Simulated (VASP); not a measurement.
# TaAs (I4_1md) in VASP: notebook

TaAs is run at these levels: LDA; tasks: single point.

Program: VASP 6.6.1. These are calculated values, not measurements. Logs are shortened: lines on timing, memory, paths and dates and some standing lists are left out, and cuts for length are marked.

## 1. The cell of the first run

The structure is tetragonal, space group I4_1md (No. 109). Conventional cell: a = 3.397 Å, b = 3.397 Å, c = 11.577 Å, α = 90.00°, β = 90.00°, γ = 90.00°. Within 3.4 Å of Ta (site symmetry 2mm) lie 6 As at 2.58 to 2.59 Å and 8 Ta at 3.36 to 3.40 Å. Within 3.4 Å of As (site symmetry 2mm) lie 6 Ta at 2.58 to 2.59 Å and 8 As at 3.36 to 3.40 Å.

## 2. Single point, LDA (volume scaled by 0.96)

INCAR

```
SYSTEM = TaAs
PREC = Accurate ; ENCUT = 520
EDIFF = 1E-7 ; ISMEAR = -1
SIGMA = 0.05 ; LREAL = .False.
LASPH = .True. ; NELM = 80
ALGO = Normal ; ISIF = 2
LWAVE = .False. ; LCHARG = .False.
GGA = CA ; NBANDS = 24
```

KPOINTS

```
regular mesh
0
Gamma
  11 11 11
  0 0 0
```

POSCAR

```
TaAs
1.0
   -1.6985427614      1.6985427614      5.7886353071
    1.6985427614     -1.6985427614      5.7886353071
    1.6985427614      1.6985427614     -5.7886353071
Ta As
2 2
Direct
    0.4999673000      0.4999673000      0.0000000000
    0.2499673000      0.7499673000      0.5000000000
    0.0826321200      0.0826321200      0.0000000000
    0.8326321200      0.3326321200      0.5000000000
```

Potentials or basis: VASP PAW LDA potentials, release 64 (Ta_pv, As).

On the command line:

```console
cat potpaw_LDA.64/Ta_pv/POTCAR potpaw_LDA.64/As/POTCAR > POTCAR
mpirun -np 1 vasp_std > vasp.out
```

OUTCAR:

```text
SYSTEM = TaAs
   PREC = Accurate
   ENCUT = 520
   EDIFF = 1E-7
   ISMEAR = -1
   LREAL = .False.
   LASPH = .True.
   NELM = 80
   ISIF = 2
   GGA = CA

 ion  position               nearest neighbor table
   1  0.500  0.500  0.000-   4 2.58   4 2.58   3 2.59   3 2.59   3 2.59   3 2.59   2 3.36   2 3.36
                             2 3.36   2 3.36
   2  0.250  0.750  0.500-   3 2.58   3 2.58   4 2.59   4 2.59   4 2.59   4 2.59   1 3.36   1 3.36
                             1 3.36   1 3.36
   3  0.083  0.083  0.000-   2 2.58   2 2.58   1 2.59   1 2.59   1 2.59   1 2.59
   4  0.833  0.333  0.500-   1 2.58   1 2.58   2 2.59   2 2.59   2 2.59   2 2.59

  LATTYP: Found a body centered tetragonal cell.
 ALAT       =     3.3970855228
 C/A-ratio  =     3.4080009280

  Lattice vectors:

 A1 = (  -1.6985427614,   1.6985427614,   5.7886353071)
 A2 = (   1.6985427614,  -1.6985427614,   5.7886353071)
 A3 = (   1.6985427614,   1.6985427614,  -5.7886353071)

Analysis of symmetry for initial positions (statically):
=====================================================================
 Subroutine PRICEL returns:
 Original cell was already a primitive cell.

 Routine SETGRP: Setting up the symmetry group for a
 body centered tetragonal supercell.

 Subroutine GETGRP returns: Found  8 space group operations
 (whereof  4 operations were pure point group operations)
 out of a pool of 16 trial point group operations.

The static configuration has the point symmetry C_2v.
 The point group associated with its full space group is C_4v.

Analysis of symmetry for dynamics (positions and initial velocities):
=====================================================================
 Subroutine PRICEL returns:
 Original cell was already a primitive cell.

 Routine SETGRP: Setting up the symmetry group for a
 body centered tetragonal supercell.

 Subroutine GETGRP returns: Found  8 space group operations
 (whereof  4 operations were pure point group operations)
 out of a pool of 16 trial point group operations.

The dynamic configuration has the point symmetry C_2v.
 The point group associated with its full space group is C_4v.

 Subroutine INISYM returns: Found  8 space group operations
 (whereof  4 operations are pure point group operations),
 and found     1 'primitive' translations

----------------------------------------------------------------------------------------
[... 95 lines left out ...]
   ENCUT  =  520.0 eV  38.22 Ry    6.18 a.u.  11.65 11.65 11.65*2*pi/ulx,y,z
   NELM   =     80;   NELMIN=  2; NELMDL= -5     # of ELM steps
   EDIFF  = 0.1E-06   stopping-criterion for ELM
   LREAL  =      F    real-space projection
   EDIFFG = 0.1E-05   stopping-criterion for IOM
   NSW    =      0    number of steps for IOM
   IBRION =     -1    ionic relax: 0-MD 1-quasi-New 2-CG
   NFREE  =      0    steps in history (QN), initial steepest desc. (CG)
   ISIF   =      2    stress and relaxation
   ISYM   =      2    0-nonsym 1-usesym 2-fastsym
   POTIM  = 0.5000    time-step for ionic-motion
   TEBEG  =    0.0;   TEEND  =   0.0 temperature during run
   PSTRESS=    0.0 pullay stress
   NELECT =      32.0000    total number of electrons
   NUPDOWN=      -1.0000    fix difference up-down
   EMIN   =  10.00;   EMAX   =-10.00  energy-range for DOS
   EFERMI =   0.00;   METHOD = LEGACY
   ISMEAR =    -1;   SIGMA  =   0.05  broadening in eV -4-tet -1-fermi 0-gaus
   EFERMI_NEDOS =   21; number of points for ismear=-14 and -15
   IALGO  =     38    algorithm
   IMIX   =      4    mixing-type and parameters
     AMIX     =   0.40;   BMIX     =  1.00
     AMIX_MAG =   1.60;   BMIX_MAG =  1.00
  volume/ion in A,a.u.               =      16.70       112.70
  Fermi-wavevector in a.u.,A,eV,Ry     =   1.280939  2.420624 22.324503  1.640805
  Thomas-Fermi vector in A             =   2.413338
   LORBIT       =      0    0 simple, 1 ext, 2 COOP (PROOUT), +10 PAW based schemes
   GGA     = CA    functional components
   LHFCALC =     F    Hartree Fock is set to
   AEXX    =    0.0000 exact exchange contribution
   IVDW    =     0    specifies the selected vdW correction
   LEPSILON=     F    determine dielectric tensor
   LRPA    =     F    only Hartree local field effects (RPA)
 non-spin polarized calculation
  energy-cutoff  :      520.00
  volume of cell :       66.80
 maximum number of plane-waves:      1815
   NGX = 23   NGY = 23   NGZ = 23

 number of electron      32.0000000 magnetization

 Free energy of the ion-electron system (eV)
  ---------------------------------------------------
  ext. energy  EPLUGINS =         0.00000000
  ---------------------------------------------------
  free energy    TOTEN  =       -38.95044848 eV

  energy without entropy =      -38.94583118  energy(sigma->0) =      -38.94813983

 E-fermi :   7.3301     XC(G=0): -12.2535

 val. band max:        7.2841223384   @ k =  -0.0909  -0.4545   0.0909
 cond. band min:       7.3495122012   @ k =  -0.0909  -0.4545   0.0909
 fundamental gap:      0.0653898628
 Fermi energy:         7.3301046402

 k-point     1 :       0.0000    0.0000    0.0000
  band No.  band energies     occupation
      1     -27.3815      2.00000
      2     -27.3068      2.00000
      3     -27.3068      2.00000
      4     -27.1412      2.00000
      5     -27.1412      2.00000
      6     -27.0953      2.00000
[... 637 lines left out ...]
     23      11.5962      0.00000
     24      13.0280      0.00000

 [... further k-points ...]

------------------------ aborting loop because EDIFF is reached ----------------------------------------

  FORCE on cell =-STRESS in cart. coord.  units (eV):
  Direction    XX          YY          ZZ          XY          YZ          ZX
  --------------------------------------------------------------------------------------
  -------------------------------------------------------------------------------------
  Total        0.6591506      0.6591506      0.1045845      0.0000000      0.0000000      0.0000000
  in kB       15.8090619     15.8090619      2.5083532      0.0000000      0.0000000      0.0000000
  external PRESSURE =      11.3754923 kB  Pullay stress =       0.0000000 kB

 VOLUME and BASIS-vectors are now :
 -----------------------------------------------------------------------------
  energy-cutoff  :      520.00
  volume of cell :       66.80
      direct lattice vectors                 reciprocal lattice vectors
    -1.698542761  1.698542761  5.788635307     0.000000000  0.294369981  0.086376145
     1.698542761 -1.698542761  5.788635307     0.294369981  0.000000000  0.086376145
     1.698542761  1.698542761 -5.788635307     0.294369981  0.294369981  0.000000000

 POSITION                                       TOTAL-FORCE (eV/Angst)
 -----------------------------------------------------------------------------------
      0.00000      0.00000      5.78826         0.000000     -0.000000      0.043706
      1.69854     -0.00000      2.89394        -0.000000      0.000000      0.043706
      0.00000      0.00000      0.95665         0.000000     -0.000000     -0.043706
      0.00000      1.69854      3.85097        -0.000000      0.000000     -0.043706
 -----------------------------------------------------------------------------------
    total drift:                                0.000000      0.000000      0.000330

  FREE ENERGIE OF THE ION-ELECTRON SYSTEM (eV)
  ---------------------------------------------------
  free  energy   TOTEN  =       -38.9504484774 eV

  energy  without entropy=      -38.9458311800  energy(sigma->0) =      -38.94813983
```

OSZICAR:

```text
N       E                     dE             d eps       ncg     rms          rms(c)
DAV:   1     0.235809974861E+03    0.23581E+03   -0.16412E+04  6048   0.129E+03
DAV:   2    -0.310630246595E+02   -0.26687E+03   -0.25536E+03  7120   0.352E+02
DAV:   3    -0.406017718277E+02   -0.95387E+01   -0.93535E+01  7928   0.606E+01
DAV:   4    -0.407194564320E+02   -0.11768E+00   -0.11754E+00  6920   0.690E+00
DAV:   5    -0.407208252248E+02   -0.13688E-02   -0.13684E-02  7944   0.666E-01    0.226E+01
DAV:   6    -0.390878977552E+02    0.16329E+01   -0.37539E+00  7216   0.123E+01    0.972E+00
DAV:   7    -0.389710195117E+02    0.11688E+00   -0.37442E-01  7952   0.383E+00    0.265E+00
DAV:   8    -0.389508066730E+02    0.20213E-01   -0.29093E-02  6856   0.852E-01    0.253E-01
DAV:   9    -0.389504985278E+02    0.30815E-03   -0.22246E-03  7568   0.252E-01    0.120E-01
DAV:  10    -0.389504536136E+02    0.44914E-04   -0.26652E-04  7216   0.130E-01    0.190E-02
DAV:  11    -0.389504493755E+02    0.42381E-05   -0.13153E-05  7672   0.254E-02    0.123E-02
DAV:  12    -0.389504484859E+02    0.88959E-06   -0.38994E-06  7528   0.143E-02    0.130E-03
DAV:  13    -0.389504484774E+02    0.85802E-08   -0.14172E-07  5128   0.270E-03
   1 F= -.38950448E+02 E0= -.38948140E+02  d E =-.461730E-02
```

stdout:

```text
POSCAR found type information on POSCAR TaAs
 POSCAR found :  2 types and       4 ions
 scaLAPACK will be used
 LDA part: xc-table for (Slater(with rela. corr.)+CA(PZ))
 , standard interpolation
 POSCAR, INCAR and KPOINTS ok, starting setup
 FFT: planning ... GRIDC
 FFT: planning ... GRID_SOFT
 FFT: planning ... GRID
 WAVECAR not read
 entering main loop
```

Wall time 7.9 min (1 thread of AMD EPYC 7R43 (Zen 3), shared host); peak memory 0.35 GiB.

What came out:

```
Free energy            : -38.9504 eV
Pressure               : 1.1 GPa
Largest force          : 0.044 eV/Å
Band gap on the k mesh : zero (filled and empty bands overlap)
```

Forces on the atoms (eV/Å):
```
Ta   0.000  0.000  0.044
Ta   0.000  0.000  0.044
As   0.000  0.000 -0.044
As   0.000  0.000 -0.044
```

Stress tensor (GPa, compression positive):
```
1.58 0.00 0.00
0.00 1.58 0.00
0.00 0.00 0.25
```

Levels at points of the mesh, in eV from the Fermi level:
```
           k point  band 14  band 15  band 16  band 17  band 18  band 19
(0.00, 0.00, 0.00)    -2.05    -1.63    -1.63     0.96     1.66     2.45
```

Caveat: spin-orbit coupling is left out, which moves the levels of the heavy elements.

## 3. Single point, LDA (volume scaled by 0.98)

INCAR

```
SYSTEM = TaAs
PREC = Accurate
ENCUT = 520
EDIFF = 1E-6
ISMEAR = -1
SIGMA = 0.05
LREAL = .FALSE.
LASPH = .TRUE.
NELM = 100
ALGO = Normal
ISIF = 2
LWAVE = .FALSE.
LCHARG = .TRUE.
LELF = .TRUE.
LVHAR = .TRUE.
NBANDS = 24
```

KPOINTS

```
Automatic mesh
0
G
  11 11 11
  0 0 0
```

POSCAR

```
TaAs
1.0
   -1.7102572196      1.7102572196      5.8285581915
    1.7102572196     -1.7102572196      5.8285581915
    1.7102572196      1.7102572196     -5.8285581915
Ta As
2 2
Direct
    0.4999673000      0.4999673000      0.0000000000
    0.2499673000      0.7499673000      0.5000000000
    0.0826321200      0.0826321200      0.0000000000
    0.8326321200      0.3326321200      0.5000000000
```

Potentials or basis: VASP PAW LDA potentials, release 64 (Ta_pv, As).

On the command line:

```console
cat potpaw_LDA.64/Ta_pv/POTCAR potpaw_LDA.64/As/POTCAR > POTCAR
mpirun -np 1 vasp_std > vasp.out
```

OUTCAR:

```text
SYSTEM = TaAs
   PREC = Accurate
   ENCUT = 520
   EDIFF = 1E-6
   ISMEAR = -1
   LREAL = .FALSE.
   LASPH = .TRUE.
   NELM = 100
   ISIF = 2

 ion  position               nearest neighbor table
   1  0.500  0.500  0.000-   4 2.59   4 2.59   3 2.60   3 2.60   3 2.60   3 2.60   2 3.38   2 3.38
                             2 3.38   2 3.38
   2  0.250  0.750  0.500-   3 2.59   3 2.59   4 2.60   4 2.60   4 2.60   4 2.60   1 3.38   1 3.38
                             1 3.38   1 3.38
   3  0.083  0.083  0.000-   2 2.59   2 2.59   1 2.60   1 2.60   1 2.60   1 2.60
   4  0.833  0.333  0.500-   1 2.59   1 2.59   2 2.60   2 2.60   2 2.60   2 2.60

[... 851 lines left out ...]
  -------------------------------------------------------------------------------------
  Total       -1.1448996     -1.1448996     -1.4478284      0.0000000      0.0000000      0.0000000
  in kB      -26.8988663    -26.8988663    -34.0160339      0.0000000      0.0000000      0.0000000
  external PRESSURE =     -29.2712555 kB  Pullay stress =       0.0000000 kB

 VOLUME and BASIS-vectors are now :
 -----------------------------------------------------------------------------
  energy-cutoff  :      520.00
  volume of cell :       68.19
      direct lattice vectors                 reciprocal lattice vectors
    -1.710257220  1.710257220  5.828558191     0.000000000  0.292353685  0.085784509
     1.710257220 -1.710257220  5.828558191     0.292353685  0.000000000  0.085784509
     1.710257220  1.710257220 -5.828558191     0.292353685  0.292353685  0.000000000

 POSITION                                       TOTAL-FORCE (eV/Angst)
 -----------------------------------------------------------------------------------
      0.00000      0.00000      5.82818        -0.000000      0.000000      0.032345
      1.71026      0.00000      2.91390         0.000000     -0.000000      0.032345
      0.00000      0.00000      0.96325        -0.000000     -0.000000     -0.032345
      0.00000      1.71026      3.87753        -0.000000     -0.000000     -0.032345
 -----------------------------------------------------------------------------------
    total drift:                                0.000000      0.000000      0.000057

  FREE ENERGIE OF THE ION-ELECTRON SYSTEM (eV)
  ---------------------------------------------------
  free  energy   TOTEN  =       -38.9426036840 eV

  energy  without entropy=      -38.9378915600  energy(sigma->0) =      -38.94024762
```

OSZICAR:

```text
N       E                     dE             d eps       ncg     rms          rms(c)
DAV:   1     0.234812691685E+03    0.23481E+03   -0.16473E+04  6064   0.129E+03
DAV:   2    -0.309463726086E+02   -0.26576E+03   -0.25410E+03  7080   0.349E+02
DAV:   3    -0.406448716251E+02   -0.96985E+01   -0.94896E+01  7968   0.605E+01
DAV:   4    -0.407713909589E+02   -0.12652E+00   -0.12638E+00  6912   0.703E+00
DAV:   5    -0.407729174896E+02   -0.15265E-02   -0.15261E-02  7904   0.688E-01    0.218E+01
DAV:   6    -0.390768712498E+02    0.16960E+01   -0.39940E+00  7248   0.125E+01    0.919E+00
DAV:   7    -0.389634022348E+02    0.11347E+00   -0.36974E-01  7960   0.378E+00    0.262E+00
DAV:   8    -0.389429824462E+02    0.20420E-01   -0.28478E-02  6944   0.809E-01    0.252E-01
DAV:   9    -0.389426544587E+02    0.32799E-03   -0.21393E-03  7608   0.241E-01    0.123E-01
DAV:  10    -0.389426098283E+02    0.44630E-04   -0.27711E-04  7272   0.131E-01    0.192E-02
DAV:  11    -0.389426044742E+02    0.53540E-05   -0.14170E-05  7576   0.274E-02    0.123E-02
DAV:  12    -0.389426036840E+02    0.79022E-06   -0.38517E-06  6936   0.140E-02
   1 F= -.38942604E+02 E0= -.38940248E+02  d E =-.471212E-02
```

Wall time 7.9 min (1 thread of AMD EPYC 7R43 (Zen 3), shared host); peak memory 0.35 GiB.

Results:

| Property | Result |
| --- | --- |
| Free energy | -38.9426 eV |
| Pressure | -2.9 GPa |
| Largest force | 0.032 eV/Å |

Forces in eV/Å, atoms in the order of the input:
```
Ta   0.000  0.000  0.032
Ta   0.000  0.000  0.032
As   0.000  0.000 -0.032
As   0.000  0.000 -0.032
```

Stress tensor (GPa, compression positive):
```
-2.69  0.00  0.00
 0.00 -2.69  0.00
 0.00  0.00 -3.40
```

Levels at points of the mesh, in eV from the Fermi level:
```
           k point  band 12  band 13  band 14  band 15  band 16  band 17  band 18  band 19  band 20  band 21
(0.00, 0.00, 0.00)    -2.47    -2.38    -1.99    -1.61    -1.61     0.94     1.61     2.39     3.20     3.20
```

Caveat: spin-orbit coupling is left out, which moves the levels of the heavy elements.

(Part 1 of 2 ends here.)
